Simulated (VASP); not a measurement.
# SnSe (GeS type) (Pnma) in VASP: a series of runs

The runs below take SnSe (GeS type) through single point, relaxation of cell and atoms, with PBE+D3(BJ).

Program: VASP 6.6.1. These are calculated values, not measurements. Logs are shortened: lines on timing, memory, paths and dates and some standing lists are left out, and cuts for length are marked.

### 1 The cell of the first run

It takes space group Pnma (No. 62, orthorhombic). Conventional cell: a = 11.364 Å, b = 4.148 Å, c = 4.305 Å, α = 90.00°, β = 90.00°, γ = 90.00°. Within 3.6 Å of Sn (site symmetry m) lie 6 Se at 2.75 to 3.40 Å and 2 Sn at 3.45 Å. Se (site symmetry m) has 6 Sn at 2.75 to 3.40 Å within 3.6 Å.

### 2 Single point, PBE+D3(BJ)

Contents of INCAR:

```
SYSTEM = SnSe
PREC     = Accurate       ! precision mode
ENCUT    = 520            ! plane-wave cutoff, eV
EDIFF    = 1E-7           ! SCF threshold, eV
ISMEAR   = 0              ! smearing method
SIGMA    = 0.03           ! smearing width, eV
LREAL    = .False.        ! projectors in reciprocal space
LASPH    = .True.         ! aspherical terms in the spheres
NELM     = 100            ! most SCF steps
ALGO     = Normal         ! electronic algorithm
ISIF     = 2              ! what is computed and relaxed
LWAVE    = .False.        ! write WAVECAR
LCHARG   = .True.         ! write CHGCAR
GGA      = PE             ! functional
IVDW     = 12             ! dispersion correction
LVHAR    = .True.       
NBANDS   = 50             ! bands
KPAR     = 4
```

Contents of KPOINTS:

```
regular mesh
0
Gamma
  4 12 12
  0 0 0
```

Contents of POSCAR:

```
SnSe
1.0
   11.3638360510      0.0000000000      0.0000000000
    0.0000000000      4.1482562499      0.0000000000
    0.0000000000      0.0000000000      4.3050741552
Sn Se
4 4
Direct
    0.1169865183      0.2500000000      0.9175929970
    0.8830134817      0.7500000000      0.0824070030
    0.3830134817      0.7500000000      0.4175929970
    0.6169865183      0.2500000000      0.5824070030
    0.8580513204      0.2500000000      0.5212910238
    0.1419486796      0.7500000000      0.4787089762
    0.6419486796      0.7500000000      0.0212910238
    0.3580513204      0.2500000000      0.9787089762
```

Potentials or basis: VASP PAW PBE potentials, release 64 (Sn_d, Se).

Run with:

```sh
> cat potpaw_PBE.64/Sn_d/POTCAR potpaw_PBE.64/Se/POTCAR > POTCAR
> mpirun -np 4 vasp_std > vasp.out
```

OUTCAR:

```text
SYSTEM = SnSe
   PREC = Accurate
   ENCUT = 520
   EDIFF = 1E-7
   ISMEAR = 0
   LREAL = .False.
   LASPH = .True.
   NELM = 100
   ISIF = 2
   GGA = PE
   IVDW = 12
 IVDW          = 12

 ion  position               nearest neighbor table
   1  0.117  0.250  0.918-   8 2.75   6 2.82   6 2.82   6 3.20   6 3.20   2 3.45   2 3.45
   2  0.883  0.750  0.082-   7 2.75   5 2.82   5 2.82   5 3.20   5 3.20   1 3.45   1 3.45
   3  0.383  0.750  0.418-   6 2.75   8 2.82   8 2.82   8 3.20   8 3.20   4 3.45   4 3.45
   4  0.617  0.250  0.582-   5 2.75   7 2.82   7 2.82   7 3.20   7 3.20   3 3.45   3 3.45
   5  0.858  0.250  0.521-   4 2.75   2 2.82   2 2.82   2 3.20   2 3.20
   6  0.142  0.750  0.479-   3 2.75   1 2.82   1 2.82   1 3.20   1 3.20
   7  0.642  0.750  0.021-   2 2.75   4 2.82   4 2.82   4 3.20   4 3.20
   8  0.358  0.250  0.979-   1 2.75   3 2.82   3 2.82   3 3.20   3 3.20

  LATTYP: Found a simple orthorhombic cell.
 ALAT       =     4.1482562499
 B/A-ratio  =     1.0378033313
 C/A-ratio  =     2.7394248008

  Lattice vectors:

 A1 = (   0.0000000000,   4.1482562499,   0.0000000000)
 A2 = (   0.0000000000,   0.0000000000,   4.3050741552)
 A3 = (  11.3638360510,   0.0000000000,   0.0000000000)

Analysis of symmetry for initial positions (statically):
=====================================================================
 Subroutine PRICEL returns:
 Original cell was already a primitive cell.

 Routine SETGRP: Setting up the symmetry group for a
 simple orthorhombic supercell.

 Subroutine GETGRP returns: Found  8 space group operations
 (whereof  2 operations were pure point group operations)
 out of a pool of  8 trial point group operations.

The static configuration has the point symmetry S_2 .
 The point group associated with its full space group is D_2h.

Analysis of symmetry for dynamics (positions and initial velocities):
=====================================================================
 Subroutine PRICEL returns:
 Original cell was already a primitive cell.

 Routine SETGRP: Setting up the symmetry group for a
 simple orthorhombic supercell.

 Subroutine GETGRP returns: Found  8 space group operations
 (whereof  2 operations were pure point group operations)
 out of a pool of  8 trial point group operations.

The dynamic configuration has the point symmetry S_2 .
 The point group associated with its full space group is D_2h.

 Subroutine INISYM returns: Found  8 space group operations
 (whereof  2 operations are pure point group operations),
 and found     1 'primitive' translations

----------------------------------------------------------------------------------------

                                     Primitive cell

  volume of cell :     202.9416

  direct lattice vectors                    reciprocal lattice vectors
    11.363836051  0.000000000  0.000000000     0.087998454  0.000000000  0.000000000
     0.000000000  4.148256250  0.000000000     0.000000000  0.241065146  0.000000000
     0.000000000  0.000000000  4.305074155     0.000000000  0.000000000  0.232284036

  length of vectors
    11.363836051  4.148256250  4.305074155     0.087998454  0.241065146  0.232284036

  position of ions in fractional coordinates (direct lattice)
     0.116986518  0.250000000  0.917592997
     0.883013482  0.750000000  0.082407003
     0.383013482  0.750000000  0.417592997
     0.616986518  0.250000000  0.582407003
     0.858051320  0.250000000  0.521291024
     0.141948680  0.750000000  0.478708976
     0.641948680  0.750000000  0.021291024
     0.358051320  0.250000000  0.978708976

  ion indices of the primitive-cell ions
   primitive index   ion index
                 1           1
                 2           2
                 3           3
                 4           4
                 5           5
                 6           6
                 7           7
                 8           8

----------------------------------------------------------------------------------------

 KPOINTS: regular mesh

Automatic generation of k-mesh.
 Grid dimensions read from file:
 generate k-points for:    4   12   12

 Generating k-lattice:

  Cartesian coordinates                     Fractional coordinates (reciprocal lattice)
     0.021999613  0.000000000  0.000000000     0.250000000  0.000000000  0.000000000
     0.000000000  0.020088762  0.000000000     0.000000000  0.083333333  0.000000000
     0.000000000  0.000000000  0.019357003     0.000000000  0.000000000  0.083333333

  Length of vectors
     0.021999613  0.020088762  0.019357003

  Shift w.r.t. Gamma in fractional coordinates (k-lattice)
     0.000000000  0.000000000  0.000000000

 Subroutine IBZKPT returns following result:
 ===========================================

 Found    147 irreducible k-points:

 Following reciprocal coordinates:
            Coordinates               Weight
  0.000000  0.000000  0.000000      1.000000
  0.250000  0.000000  0.000000      2.000000
  0.500000  0.000000  0.000000      1.000000
  0.000000  0.083333  0.000000      2.000000
  0.250000  0.083333  0.000000      4.000000
  0.500000  0.083333  0.000000      2.000000
[... 16 lines left out ...]
  0.250000  0.000000  0.083333      4.000000
  0.500000  0.000000  0.083333      2.000000
 [... further k-points ...]
   k-points           NKPTS =    147   k-points in BZ     NKDIM =    147   number of bands    NBANDS=     50
   number of dos      NEDOS =    301   number of ions     NIONS =      8
   total plane-waves  NPLWV =  92160
   dimension x,y,z NGX =    90 NGY =   32 NGZ =   32
   dimension x,y,z NGXF=   180 NGYF=   64 NGZF=   64
   ions per type =               4   4
   NGX,Y,Z   is equivalent  to a cutoff of  13.17, 12.82, 12.36 a.u.
   NGXF,Y,Z  is equivalent  to a cutoff of  26.33, 25.65, 24.71 a.u.
 SYSTEM =  SnSe
   PREC   = accura    normal or accurate (medium, high low for compatibility)
   ISTART =      0    job   : 0-new  1-cont  2-samecut
   ICHARG =      2    charge: 1-file 2-atom 10-const
   ISPIN  =      1    spin polarized calculation?
   LNONCOLLINEAR =      F non collinear calculations
   LSORBIT =      F    spin-orbit coupling
   LASPH  =      T    aspherical Exc in radial PAW
   ENCUT  =  520.0 eV  38.22 Ry    6.18 a.u.  21.13  7.71  8.00*2*pi/ulx,y,z
   NELM   =    100;   NELMIN=  2; NELMDL= -5     # of ELM steps
   EDIFF  = 0.1E-06   stopping-criterion for ELM
   LREAL  =      F    real-space projection
   EDIFFG = 0.1E-05   stopping-criterion for IOM
   NSW    =      0    number of steps for IOM
   IBRION =     -1    ionic relax: 0-MD 1-quasi-New 2-CG
   NFREE  =      0    steps in history (QN), initial steepest desc. (CG)
   ISIF   =      2    stress and relaxation
   ISYM   =      2    0-nonsym 1-usesym 2-fastsym
   POTIM  = 0.5000    time-step for ionic-motion
   TEBEG  =    0.0;   TEEND  =   0.0 temperature during run
   PSTRESS=    0.0 pullay stress
   NELECT =      80.0000    total number of electrons
   NUPDOWN=      -1.0000    fix difference up-down
   EMIN   =  10.00;   EMAX   =-10.00  energy-range for DOS
   EFERMI =   0.00;   METHOD = LEGACY
   ISMEAR =     0;   SIGMA  =   0.03  broadening in eV -4-tet -1-fermi 0-gaus
   EFERMI_NEDOS =   21; number of points for ismear=-14 and -15
   IALGO  =     38    algorithm
   IMIX   =      4    mixing-type and parameters
     AMIX     =   0.40;   BMIX     =  1.00
     AMIX_MAG =   1.60;   BMIX_MAG =  1.00
  volume/ion in A,a.u.               =      25.37       171.19
  Fermi-wavevector in a.u.,A,eV,Ry     =   1.200368  2.268367 19.604410  1.440884
  Thomas-Fermi vector in A             =   2.336206
   LORBIT       =      0    0 simple, 1 ext, 2 COOP (PROOUT), +10 PAW based schemes
   GGA     = PE    functional components
   LHFCALC =     F    Hartree Fock is set to
   AEXX    =    0.0000 exact exchange contribution
   IVDW    =    12    specifies the selected vdW correction
   LEPSILON=     F    determine dielectric tensor
   LRPA    =     F    only Hartree local field effects (RPA)
 non-spin polarized calculation
 Gauss-broadening in eV      SIGMA  =   0.03
  energy-cutoff  :      520.00
  volume of cell :      202.94
 maximum number of plane-waves:      5496
 NGX is ok and might be reduce to    90

 number of electron      80.0000003 magnetization

 Free energy of the ion-electron system (eV)
  ---------------------------------------------------
  ext. energy  EPLUGINS =         0.00000000
  ---------------------------------------------------
  free energy    TOTEN  =       -32.65129601 eV

  energy without entropy =      -32.65129601  energy(sigma->0) =      -32.65129601

 E-fermi :   6.2765     XC(G=0):  -9.9613

 val. band max:        6.0837864348   @ k =   0.0000   0.0000   0.3333
 cond. band min:       6.4788911106   @ k =   0.0000   0.0000   0.0833
 fundamental gap:      0.3951046758
 Fermi energy:         6.2764677905

 k-point     1 :       0.0000    0.0000    0.0000
  band No.  band energies     occupation
      1     -15.3800      2.00000
      2     -15.3687      2.00000
      3     -15.3642      2.00000
      4     -15.3630      2.00000
      5     -15.3589      2.00000
      6     -15.3586      2.00000
[... 42 lines left out ...]
     49      10.6028      0.00000
     50      10.9977      0.00000

 k-point     2 :       0.2500    0.0000    0.0000
  band No.  band energies     occupation
      1     -15.3782      2.00000
      2     -15.3679      2.00000
      3     -15.3674      2.00000
      4     -15.3640      2.00000
      5     -15.3587      2.00000
      6     -15.3569      2.00000
[... 42 lines left out ...]
     49      10.8056      0.00000
     50      10.9446      0.00000

 k-point     3 :       0.5000    0.0000    0.0000
  band No.  band energies     occupation
      1     -15.3734      2.00000
      2     -15.3734      2.00000
      3     -15.3660      2.00000
      4     -15.3660      2.00000
      5     -15.3576      2.00000
      6     -15.3576      2.00000
[... 1102 lines left out ...]
     49      10.6634      0.00000
     50      11.1543      0.00000

 k-point    24 :       0.5000    0.0000    0.0833
  band No.  band energies     occupation
      1     -15.3731      2.00000
      2     -15.3731      2.00000
      3     -15.3654      2.00000
      4     -15.3654      2.00000
      5     -15.3581      2.00000
      6     -15.3581      2.00000
[... 42 lines left out ...]
     49      11.0202      0.00000
     50      11.0202      0.00000

 [... further k-points ...]

------------------------ aborting loop because EDIFF is reached ----------------------------------------

 Edisp (eV)   -3.05009

 E8    (eV) :    -1.3747

  FORCE on cell =-STRESS in cart. coord.  units (eV):
  Direction    XX          YY          ZZ          XY          YZ          ZX
  --------------------------------------------------------------------------------------
  -------------------------------------------------------------------------------------
  Total       1.71037     1.68275     1.68251     0.00000     0.00000     0.00000
  in kB      13.50298    13.28493    13.28304     0.00000     0.00000     0.00000
  external pressure =       13.36 kB  Pullay stress =        0.00 kB

 VOLUME and BASIS-vectors are now :
 -----------------------------------------------------------------------------
  energy-cutoff  :      520.00
  volume of cell :      202.94
      direct lattice vectors                 reciprocal lattice vectors
    11.363836051  0.000000000  0.000000000     0.087998454  0.000000000  0.000000000
     0.000000000  4.148256250  0.000000000     0.000000000  0.241065146  0.000000000
     0.000000000  0.000000000  4.305074155     0.000000000  0.000000000  0.232284036

 POSITION                                       TOTAL-FORCE (eV/Angst)
 -----------------------------------------------------------------------------------
      1.32942      1.03706      3.95031        -0.013221      0.000000      0.009895
     10.03442      3.11119      0.35477         0.013221     -0.000000     -0.009895
      4.35250      3.11119      1.79777         0.013221     -0.000000      0.009895
      7.01133      1.03706      2.50731        -0.013221     -0.000000     -0.009895
      9.75075      1.03706      2.24420         0.008595      0.000000      0.008630
      1.61308      3.11119      2.06088        -0.008595     -0.000000     -0.008630
      7.29500      3.11119      0.09166        -0.008595     -0.000000      0.008630
      4.06884      1.03706      4.21341         0.008595      0.000000     -0.008630
 -----------------------------------------------------------------------------------
    total drift:                                0.000000     -0.000000      0.000000

  FREE ENERGIE OF THE ION-ELECTRON SYSTEM (eV)
  ---------------------------------------------------
  free  energy   TOTEN  =       -35.7013876932 eV

  energy  without entropy=      -35.7013876932  energy(sigma->0) =      -35.70138769
```

Wall time 2.9 min (4 MPI ranks of Intel Xeon 6975P-C (Granite Rapids), shared host); peak memory 1.1 GiB.

What came out:

| Property | Result |
| --- | --- |
| Free energy | -35.7014 eV |
| Pressure | 1.3 GPa |
| Largest force | 0.017 eV/Å |
| Band gap on the k mesh | 0.40 eV (least direct gap 0.50 eV) |
| Dispersion energy per atom | -0.381 eV |

Forces on the atoms (eV/Å):
```
Sn  -0.013  0.000  0.010
Sn   0.013  0.000 -0.010
Sn   0.013  0.000  0.010
Sn  -0.013  0.000 -0.010
Se   0.009  0.000  0.009
Se  -0.009  0.000 -0.009
Se  -0.009  0.000  0.009
Se   0.009  0.000 -0.009
```

Caveat: semilocal functionals underestimate gaps, and a narrow one can read as zero; spin-orbit coupling is left out, which moves the levels of the heavy elements.

### 3 Relaxation of cell and atoms, PBE+D3(BJ), target pressure 1.3 GPa, at which the enthalpy is minimised

This run uses another cell than the first one, of 26.06 Å³/atom.

Contents of INCAR:

```
PREC = Accurate
ENCUT = 600
EDIFF = 1E-7
ISMEAR = 0
SIGMA = 0.03
LREAL = F
LASPH = T
NELM = 60
ALGO = Normal
ISIF = 3
LWAVE = F
LCHARG = F
GGA = PE
IVDW = 12
IBRION = 2
NSW = 80
EDIFFG = -0.002
PSTRESS = 13.0
KPAR = 4
```

Contents of KPOINTS:

```
regular mesh
0
Gamma
  4 12 12
```

Contents of POSCAR:

```
SnSe
1.0
   11.4473000000      0.0000000000      0.0000000000
    0.0000000000      4.1517000000      0.0000000000
    0.0000000000      0.0000000000      4.3865000000
Sn Se
4 4
Direct
    0.1214000000      0.2500000000      0.9095000000
    0.8786000000      0.7500000000      0.0905000000
    0.3786000000      0.7500000000      0.4095000000
    0.6214000000      0.2500000000      0.5905000000
    0.8575000000      0.2500000000      0.5176000000
    0.1425000000      0.7500000000      0.4824000000
    0.6425000000      0.7500000000      0.0176000000
    0.3575000000      0.2500000000      0.9824000000
```

Potentials or basis: VASP PAW PBE potentials, release 64 (Sn_d, Se).

Run with:

```sh
> cat potpaw_PBE.64/Sn_d/POTCAR potpaw_PBE.64/Se/POTCAR > POTCAR
> mpirun -np 4 vasp_std > vasp.out
```

It took 78 min on 4 MPI ranks of Intel Xeon 6975P-C (Granite Rapids), shared host; peak memory 1.4 GiB.

The run converged. Its results:

```yaml
Free_energy: -35.7027 eV
Relaxed_volume: 25.38 Å³/atom
Relaxed_cell: a = 11.369 Å, b = 4.150 Å, c = 4.303 Å, α = 90.00°, β = 90.00°, γ = 90.00°
Space_group_after_relaxing_to_0.1_Å: Pnma (No. 62)
Energy_change_on_relaxing_the_run_minimises_the_enthalpy: +0.2 meV/atom
Ionic_steps: 40
Pressure_after_relaxing: 1.3 GPa
Band_gap_on_the_k_mesh: 0.39 eV (least direct gap 0.49 eV)
Dispersion_energy_per_atom: -0.381 eV
```

The path:
| step | energy change (eV) | largest force (eV/Å) | pressure (GPa) | volume (Å³) |
| --- | --- | --- | --- | --- |
| 1 | 0.0000 | 0.2553 | 1.03 | 208.47 |
| 2 | -0.0066 | 0.1776 | 1.08 | 207.13 |
| 3 | -0.0006 | 0.1159 | 1.18 | 205.54 |
| 4 | -0.0007 | 0.0712 | 1.30 | 204.06 |
| 5 | 0.0070 | 0.0389 | 1.45 | 202.61 |
| 6 | -0.0003 | 0.0349 | 1.21 | 203.40 |
| 7 | -0.0006 | 0.0349 | 1.20 | 203.44 |
| 8 | -0.0004 | 0.0186 | 1.25 | 203.34 |
| 9 | 0.0003 | 0.0197 | 1.31 | 203.22 |
| 10 | -0.0002 | 0.0139 | 1.29 | 203.25 |
| 11 | -0.0002 | 0.0136 | 1.28 | 203.25 |
| 12 | 0.0005 | 0.0107 | 1.30 | 203.15 |
| 13 | 0.0018 | 0.0061 | 1.33 | 202.99 |
| 14 | 0.0001 | 0.0082 | 1.25 | 203.20 |
| 15 | 0.0010 | 0.0053 | 1.29 | 203.08 |
| 16 | 0.0009 | 0.0055 | 1.29 | 203.09 |
| 17 | 0.0010 | 0.0055 | 1.29 | 203.07 |
| 18 | 0.0014 | 0.0063 | 1.30 | 203.03 |
| 19 | 0.0022 | 0.0097 | 1.32 | 202.93 |
| 20 | 0.0016 | 0.0072 | 1.31 | 203.00 |
| 21 | 0.0016 | 0.0068 | 1.31 | 203.00 |
| 22 | 0.0016 | 0.0053 | 1.31 | 202.99 |
| 23 | 0.0016 | 0.0037 | 1.30 | 202.99 |
| 24 | 0.0017 | 0.0082 | 1.30 | 202.98 |
| 25 | 0.0016 | 0.0060 | 1.30 | 202.99 |
| 26 | 0.0017 | 0.0064 | 1.30 | 202.99 |
| 27 | 0.0017 | 0.0063 | 1.30 | 202.99 |
| 28 | 0.0016 | 0.0057 | 1.30 | 202.99 |
| 29 | 0.0016 | 0.0043 | 1.30 | 202.99 |
| 30 | 0.0016 | 0.0036 | 1.31 | 202.99 |
| 31 | 0.0012 | 0.0030 | 1.29 | 203.04 |
| 32 | 0.0010 | 0.0035 | 1.29 | 203.06 |
| 33 | 0.0010 | 0.0030 | 1.28 | 203.06 |
| 34 | 0.0012 | 0.0021 | 1.29 | 203.04 |
| 35 | 0.0015 | 0.0023 | 1.30 | 203.01 |
| 36 | 0.0013 | 0.0022 | 1.30 | 203.02 |
| 37 | 0.0014 | 0.0022 | 1.30 | 203.02 |
| 38 | 0.0015 | 0.0022 | 1.30 | 202.99 |
| 39 | 0.0016 | 0.0024 | 1.31 | 202.99 |
| 40 | 0.0014 | 0.0010 | 1.29 | 203.01 |

Final structure:
```xyz
8
Lattice="11.3689 0.0000 0.0000 0.0000 4.1503 0.0000 0.0000 0.0000 4.3025" Properties=species:S:1:pos:R:3 pbc="T T T"
Sn    1.3301    1.0376    3.9537
Sn   10.0388    3.1128    0.3489
Sn    4.3544    3.1128    1.8024
Sn    7.0145    1.0376    2.5001
Se    9.7558    1.0376    2.2429
Se    1.6131    3.1128    2.0596
Se    7.2975    3.1128    0.0916
Se    4.0714    1.0376    4.2109
```

Levels at points of the mesh, in eV from the valence-band top:
| k point | band 38 | band 39 | band 40 | band 41 | band 42 | band 43 |
| --- | --- | --- | --- | --- | --- | --- |
| (0.00, 0.00, 0.00) | -1.43 | -0.79 | -0.67 | 0.39 | 3.07 | 3.16 |
| (0.50, 0.00, 0.00) | -2.05 | -0.67 | -0.67 | 2.56 | 2.56 | 2.80 |
| (0.00, 0.50, 0.00) | -1.08 | -0.58 | -0.58 | 0.83 | 0.83 | 1.44 |
| (0.50, 0.50, 0.00) | -0.91 | -0.91 | -0.91 | 1.39 | 1.39 | 1.39 |
| (0.00, 0.00, 0.50) | -0.82 | -0.31 | -0.31 | 1.18 | 1.18 | 1.20 |
| (0.50, 0.00, 0.50) | -0.48 | -0.23 | -0.23 | 1.07 | 1.07 | 1.26 |
| (0.00, 0.50, 0.50) | -2.47 | -1.68 | -1.68 | 2.58 | 2.58 | 2.97 |
| (0.50, 0.50, 0.50) | -1.70 | -1.70 | -1.70 | 2.31 | 2.31 | 2.31 |

Caveat: the cell is relaxed towards a set pressure, so the run minimises the enthalpy, not the energy; semilocal functionals underestimate gaps, and a narrow one can read as zero; spin-orbit coupling is left out, which moves the levels of the heavy elements.
